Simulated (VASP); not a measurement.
# NaI (Fm-3m) in VASP: a series of runs

Runs on NaI. Level: PBE. Tasks: single point, relaxation of cell and atoms.

All numbers are computed with VASP 6.6.1; they aren't measurements. Logs are shortened: lines on timing, memory, paths and dates and some standing lists are left out, and cuts for length are marked.

### 1 The cell of the first run

The structure is cubic, space group Fm-3m (No. 225). Conventional cell: a = 6.459 Å, b = 6.459 Å, c = 6.459 Å, α = 90.00°, β = 90.00°, γ = 90.00°. Na (site symmetry m-3m) has 6 I at 3.23 Å within 4.2 Å. Within 4.2 Å of I (site symmetry m-3m) lie 6 Na at 3.23 Å.

### 2 Single point, PBE

Input file INCAR:

```
ALGO = Normal ; EDIFF = 1E-6
ENCUT = 520 ; GGA = PE
ISIF = 2 ; ISMEAR = -1
LASPH = True ; LCHARG = True
LELF = True ; LREAL = False
LVHAR = True ; LWAVE = False
NBANDS = 14 ; NELM = 80
PREC = Accurate ; SIGMA = 0.02
```

Input file KPOINTS:

```
k-points
0
Gamma
  8 8 8
```

Input file POSCAR:

```
NaI
1.0
    0.0000000000      3.2297205588      3.2297205588
    3.2297205588      0.0000000000      3.2297205588
    3.2297205588      3.2297205588      0.0000000000
Na I
1 1
Direct
    0.0000000000      0.0000000000      0.0000000000
    0.5000000000      0.5000000000      0.5000000000
```

Potentials or basis: VASP PAW PBE potentials, release 64 (Na_pv, I).

Run with:

```console
cat potpaw_PBE.64/Na_pv/POTCAR potpaw_PBE.64/I/POTCAR > POTCAR
mpirun -np 1 vasp_std > vasp.out
```

OUTCAR:

```text
EDIFF = 1E-6
   ENCUT = 520
   GGA = PE
   ISIF = 2
   ISMEAR = -1
   LASPH = True
   LREAL = False
   NELM = 80
   PREC = Accurate

 ion  position               nearest neighbor table
   1  0.000  0.000  0.000-
   2  0.500  0.500  0.500-

  LATTYP: Found a face centered cubic cell.
 ALAT       =     6.4594411176

  Lattice vectors:

 A1 = (   0.0000000000,   3.2297205588,   3.2297205588)
 A2 = (   3.2297205588,   0.0000000000,   3.2297205588)
 A3 = (   3.2297205588,   3.2297205588,   0.0000000000)

Analysis of symmetry for initial positions (statically):
=====================================================================
 Subroutine PRICEL returns:
 Original cell was already a primitive cell.

 Routine SETGRP: Setting up the symmetry group for a
 face centered cubic supercell.

 Subroutine GETGRP returns: Found 48 space group operations
 (whereof 48 operations were pure point group operations)
 out of a pool of 48 trial point group operations.

The static configuration has the point symmetry O_h .

Analysis of symmetry for dynamics (positions and initial velocities):
=====================================================================
 Subroutine PRICEL returns:
 Original cell was already a primitive cell.

 Routine SETGRP: Setting up the symmetry group for a
 face centered cubic supercell.

 Subroutine GETGRP returns: Found 48 space group operations
 (whereof 48 operations were pure point group operations)
 out of a pool of 48 trial point group operations.

The dynamic configuration has the point symmetry O_h .

 Subroutine INISYM returns: Found 48 space group operations
 (whereof 48 operations are pure point group operations),
 and found     1 'primitive' translations

----------------------------------------------------------------------------------------

                                     Primitive cell

  volume of cell :      67.3790

  direct lattice vectors                    reciprocal lattice vectors
     0.000000000  3.229720559  3.229720559    -0.154812155  0.154812155  0.154812155
     3.229720559  0.000000000  3.229720559     0.154812155 -0.154812155  0.154812155
     3.229720559  3.229720559  0.000000000     0.154812155  0.154812155 -0.154812155

  length of vectors
     4.567514617  4.567514617  4.567514617     0.268142518  0.268142518  0.268142518

  position of ions in fractional coordinates (direct lattice)
     0.000000000  0.000000000  0.000000000
     0.500000000  0.500000000  0.500000000

  ion indices of the primitive-cell ions
   primitive index   ion index
                 1           1
                 2           2

----------------------------------------------------------------------------------------

 KPOINTS: k-points

Automatic generation of k-mesh.
 Grid dimensions read from file:
 generate k-points for:    8    8    8

 Generating k-lattice:

  Cartesian coordinates                     Fractional coordinates (reciprocal lattice)
    -0.019351519  0.019351519  0.019351519     0.125000000  0.000000000  0.000000000
     0.019351519 -0.019351519  0.019351519     0.000000000  0.125000000  0.000000000
     0.019351519  0.019351519 -0.019351519     0.000000000  0.000000000  0.125000000

  Length of vectors
     0.033517815  0.033517815  0.033517815

  Shift w.r.t. Gamma in fractional coordinates (k-lattice)
     0.000000000  0.000000000  0.000000000

 Subroutine IBZKPT returns following result:
 ===========================================

 Found     29 irreducible k-points:

 Following reciprocal coordinates:
            Coordinates               Weight
  0.000000  0.000000  0.000000      1.000000
  0.125000  0.000000  0.000000      8.000000
  0.250000  0.000000  0.000000      8.000000
  0.375000  0.000000  0.000000      8.000000
  0.500000  0.000000  0.000000      4.000000
  0.125000  0.125000  0.000000      6.000000
[... 16 lines left out ...]
  0.500000  0.250000  0.125000     48.000000
 -0.375000  0.250000  0.125000     24.000000
 [... further k-points ...]
   k-points           NKPTS =     29   k-points in BZ     NKDIM =     29   number of bands    NBANDS=     14
   number of dos      NEDOS =    301   number of ions     NIONS =      2
   total plane-waves  NPLWV =  46656
   dimension x,y,z NGX =    36 NGY =   36 NGZ =   36
   dimension x,y,z NGXF=    72 NGYF=   72 NGZF=   72
   ions per type =               1   1
   NGX,Y,Z   is equivalent  to a cutoff of  13.10, 13.10, 13.10 a.u.
   NGXF,Y,Z  is equivalent  to a cutoff of  26.21, 26.21, 26.21 a.u.
 SYSTEM =  unknown system
   PREC   = accura    normal or accurate (medium, high low for compatibility)
   ISTART =      0    job   : 0-new  1-cont  2-samecut
   ICHARG =      2    charge: 1-file 2-atom 10-const
   ISPIN  =      1    spin polarized calculation?
   LNONCOLLINEAR =      F non collinear calculations
   LSORBIT =      F    spin-orbit coupling
   LASPH  =      T    aspherical Exc in radial PAW
   ENCUT  =  520.0 eV  38.22 Ry    6.18 a.u.   8.49  8.49  8.49*2*pi/ulx,y,z
   NELM   =     80;   NELMIN=  2; NELMDL= -5     # of ELM steps
   EDIFF  = 0.1E-05   stopping-criterion for ELM
   LREAL  =      F    real-space projection
   EDIFFG = 0.1E-04   stopping-criterion for IOM
   NSW    =      0    number of steps for IOM
   IBRION =     -1    ionic relax: 0-MD 1-quasi-New 2-CG
   NFREE  =      0    steps in history (QN), initial steepest desc. (CG)
   ISIF   =      2    stress and relaxation
   ISYM   =      2    0-nonsym 1-usesym 2-fastsym
   POTIM  = 0.5000    time-step for ionic-motion
   TEBEG  =    0.0;   TEEND  =   0.0 temperature during run
   PSTRESS=    0.0 pullay stress
   NELECT =      14.0000    total number of electrons
   NUPDOWN=      -1.0000    fix difference up-down
   EMIN   =  10.00;   EMAX   =-10.00  energy-range for DOS
   EFERMI =   0.00;   METHOD = LEGACY
   ISMEAR =    -1;   SIGMA  =   0.02  broadening in eV -4-tet -1-fermi 0-gaus
   EFERMI_NEDOS =   21; number of points for ismear=-14 and -15
   IALGO  =     38    algorithm
   IMIX   =      4    mixing-type and parameters
     AMIX     =   0.40;   BMIX     =  1.00
     AMIX_MAG =   1.60;   BMIX_MAG =  1.00
  volume/ion in A,a.u.               =      33.69       227.35
  Fermi-wavevector in a.u.,A,eV,Ry     =   0.969637  1.832348 12.792145  0.940196
  Thomas-Fermi vector in A             =   2.099706
   LORBIT       =      0    0 simple, 1 ext, 2 COOP (PROOUT), +10 PAW based schemes
   GGA     = PE    functional components
   LHFCALC =     F    Hartree Fock is set to
   AEXX    =    0.0000 exact exchange contribution
   IVDW    =     0    specifies the selected vdW correction
   LEPSILON=     F    determine dielectric tensor
   LRPA    =     F    only Hartree local field effects (RPA)
 non-spin polarized calculation
  energy-cutoff  :      520.00
  volume of cell :       67.38
 maximum number of plane-waves:      1839
 NGX is ok and might be reduce to    36

 number of electron      13.9999994 magnetization

 Free energy of the ion-electron system (eV)
  ---------------------------------------------------
  ext. energy  EPLUGINS =         0.00000000
  ---------------------------------------------------
  free energy    TOTEN  =        -5.38377697 eV

  energy without entropy =       -5.38377697  energy(sigma->0) =       -5.38377697

 E-fermi :   1.3408     XC(G=0):  -7.7299

 val. band max:        0.8496218768   @ k =   0.0000   0.0000   0.0000
 cond. band min:       4.5067111361   @ k =   0.0000   0.0000   0.0000
 fundamental gap:      3.6570892593
 Fermi energy:         1.3408372113

 k-point     1 :       0.0000    0.0000    0.0000
  band No.  band energies     occupation
      1     -21.5824      2.00000
      2     -21.5824      2.00000
      3     -21.5824      2.00000
      4     -10.1840      2.00000
      5       0.8496      2.00000
      6       0.8496      2.00000
      7       0.8496      2.00000
      8       4.5067      0.00000
      9       8.7794      0.00000
     10       8.7794      0.00000
     11       8.7794      0.00000
     12      10.6079      0.00000
     13      10.6079      0.00000
     14      11.2888      0.00000

 k-point     2 :       0.1250    0.0000    0.0000
  band No.  band energies     occupation
      1     -21.5832      2.00000
      2     -21.5825      2.00000
      3     -21.5825      2.00000
      4     -10.1402      2.00000
      5       0.3845      2.00000
      6       0.8045      2.00000
      7       0.8045      2.00000
      8       5.0290      0.00000
      9       8.4158      0.00000
     10       8.9316      0.00000
     11       8.9316      0.00000
     12      10.1825      0.00000
     13      10.1825      0.00000
     14      11.8118      0.00000

 k-point     3 :       0.2500    0.0000    0.0000
  band No.  band energies     occupation
      1     -21.5851      2.00000
      2     -21.5826      2.00000
      3     -21.5826      2.00000
      4     -10.0305      2.00000
      5      -0.4539      2.00000
      6       0.7007      2.00000
      7       0.7007      2.00000
      8       5.7918      0.00000
      9       8.3647      0.00000
     10       8.8202      0.00000
     11       8.8202      0.00000
     12      10.3981      0.00000
     13      10.3981      0.00000
     14      11.2884      0.00000
[... 324 lines left out ...]
 k-point    23 :       0.5000    0.2500    0.1250
  band No.  band energies     occupation
      1     -21.5864      2.00000
      2     -21.5840      2.00000
      3     -21.5831      2.00000
      4      -9.8604      2.00000
      5      -0.9376      2.00000
      6       0.0066      2.00000
      7       0.4258      2.00000
      8       6.8861      0.00000
      9       7.4463      0.00000
     10       8.2641      0.00000
     11       9.3564      0.00000
     12      11.0685      0.00000
     13      12.9244      0.00000
     14      13.1529      0.00000

 k-point    24 :      -0.3750    0.2500    0.1250
  band No.  band energies     occupation
      1     -21.5869      2.00000
      2     -21.5840      2.00000
      3     -21.5832      2.00000
      4      -9.8213      2.00000
      5      -1.0762      2.00000
      6      -0.0720      2.00000
      7       0.3583      2.00000
      8       6.9931      0.00000
      9       7.1567      0.00000
     10       9.1281      0.00000
     11       9.1456      0.00000
     12      11.3569      0.00000
     13      12.3227      0.00000
     14      13.5726      0.00000

 [... further k-points ...]

------------------------ aborting loop because EDIFF is reached ----------------------------------------

  FORCE on cell =-STRESS in cart. coord.  units (eV):
  Direction    XX          YY          ZZ          XY          YZ          ZX
  --------------------------------------------------------------------------------------
  -------------------------------------------------------------------------------------
  Total        0.2317864      0.2317864      0.2317864      0.0000000      0.0000000      0.0000000
  in kB        5.5115485      5.5115485      5.5115485      0.0000000      0.0000000      0.0000000
  external PRESSURE =       5.5115485 kB  Pullay stress =       0.0000000 kB

 VOLUME and BASIS-vectors are now :
 -----------------------------------------------------------------------------
  energy-cutoff  :      520.00
  volume of cell :       67.38
      direct lattice vectors                 reciprocal lattice vectors
     0.000000000  3.229720559  3.229720559    -0.154812155  0.154812155  0.154812155
     3.229720559  0.000000000  3.229720559     0.154812155 -0.154812155  0.154812155
     3.229720559  3.229720559  0.000000000     0.154812155  0.154812155 -0.154812155

 POSITION                                       TOTAL-FORCE (eV/Angst)
 -----------------------------------------------------------------------------------
      0.00000      0.00000      0.00000         0.000000     -0.000000      0.000000
      3.22972      3.22972      3.22972         0.000000      0.000000     -0.000000
 -----------------------------------------------------------------------------------
    total drift:                                0.000000      0.000000      0.000000

  FREE ENERGIE OF THE ION-ELECTRON SYSTEM (eV)
  ---------------------------------------------------
  free  energy   TOTEN  =        -5.3837769665 eV

  energy  without entropy=       -5.3837769665  energy(sigma->0) =       -5.38377697
```

Wall time 36 s (1 thread of Intel Xeon 8259CL, shared host); peak memory 0.21 GiB.

Results:

```yaml
Free_energy: -5.3838 eV
Pressure: 0.6 GPa
Band_gap_on_the_k_mesh: 3.66 eV
```

Caveat: spin-orbit coupling is left out, which moves the levels of the heavy elements.

### 3 Relaxation of cell and atoms, PBE

This run uses another cell than the first one, of 29.70 Å³/atom.

Input file INCAR:

```
SYSTEM = NaI
ALGO     = Normal         ! electronic algorithm
EDIFF    = 1E-7           ! SCF threshold, eV
EDIFFG   = -0.005         ! ionic threshold
ENCUT    = 600            ! plane-wave cutoff, eV
GGA      = PE             ! functional
IBRION   = 2              ! ionic algorithm
ISIF     = 3              ! what is computed and relaxed
ISMEAR   = -1             ! smearing method
LASPH    = .TRUE.         ! aspherical terms in the spheres
LCHARG   = .FALSE.        ! write CHGCAR
LREAL    = .FALSE.        ! projectors in reciprocal space
LWAVE    = .FALSE.        ! write WAVECAR
NELM     = 60             ! most SCF steps
NSW      = 80             ! ionic steps
PREC     = Accurate       ! precision mode
SIGMA    = 0.02           ! smearing width, eV
```

Input file KPOINTS:

```
k-points
0
G
  6 6 6
  0 0 0
```

Input file POSCAR:

```
NaI
1.0
    0.0000000000      3.0969010000      3.0969010000
    3.0969010000      0.0000000000      3.0969010000
    3.0969010000      3.0969010000      0.0000000000
Na I
1 1
Direct
    0.0000000000      0.0000000000      0.0000000000
    0.5000000000      0.5000000000      0.5000000000
```

Potentials or basis: VASP PAW PBE potentials, release 64 (Na_pv, I).

Run with:

```console
cat potpaw_PBE.64/Na_pv/POTCAR potpaw_PBE.64/I/POTCAR > POTCAR
mpirun -np 1 vasp_std > vasp.out
```

Run time: 2 min. Hardware: 1 thread of Intel Xeon 8259CL, shared host; peak memory 0.22 GiB.

The run converged. Its results:

- Free energy: -5.3871 eV
- Relaxed volume: 34.82 Å³/atom
- Relaxed cell: a = 4.618 Å, b = 4.618 Å, c = 4.618 Å, α = 60.00°, β = 60.00°, γ = 60.00°
- Space group after relaxing (to 0.1 Å): Fm-3m (No. 225)
- Energy gained by relaxing: 48.2 meV/atom
- Ionic steps: 5
- Pressure after relaxing: 0.0 GPa
- Band gap on the k mesh: 3.57 eV

Step by step:
```
step  energy change (eV)  largest force (eV/Å)  pressure (GPa)  volume (Å³)
   1              0.0000                0.0000            3.51        59.40
   2             -0.0810                0.0000            1.18        65.17
   3             -0.0933                0.0000           -0.44        71.87
   4             -0.0964                0.0000           -0.05        69.87
   5             -0.0964                0.0000            0.00        69.65
```

Final structure:
```xyz
2
Lattice="0.0000 3.2656 3.2656 3.2656 0.0000 3.2656 3.2656 3.2656 0.0000" Properties=species:S:1:pos:R:3 pbc="T T T"
Na    0.0000    0.0000    0.0000
I     3.2656    3.2656    3.2656
```

Levels at points of the mesh, in eV from the valence-band top:
| k point | band 4 | band 5 | band 6 | band 7 | band 8 | band 9 | band 10 | band 11 |
| --- | --- | --- | --- | --- | --- | --- | --- | --- |
| (0.00, 0.00, 0.00) | -10.95 | 0.00 | 0.00 | 0.00 | 3.57 | 7.93 | 7.93 | 7.93 |
| (0.50, 0.00, 0.00) | -10.66 | -2.09 | -0.27 | -0.27 | 5.09 | 7.42 | 7.42 | 8.53 |
| (0.50, 0.50, 0.00) | -10.59 | -1.82 | -0.71 | -0.71 | 4.47 | 5.60 | 9.70 | 11.14 |

Caveat: the volume moved by over 15 % at a fixed basis, so the end points are rough; spin-orbit coupling is left out, which moves the levels of the heavy elements.
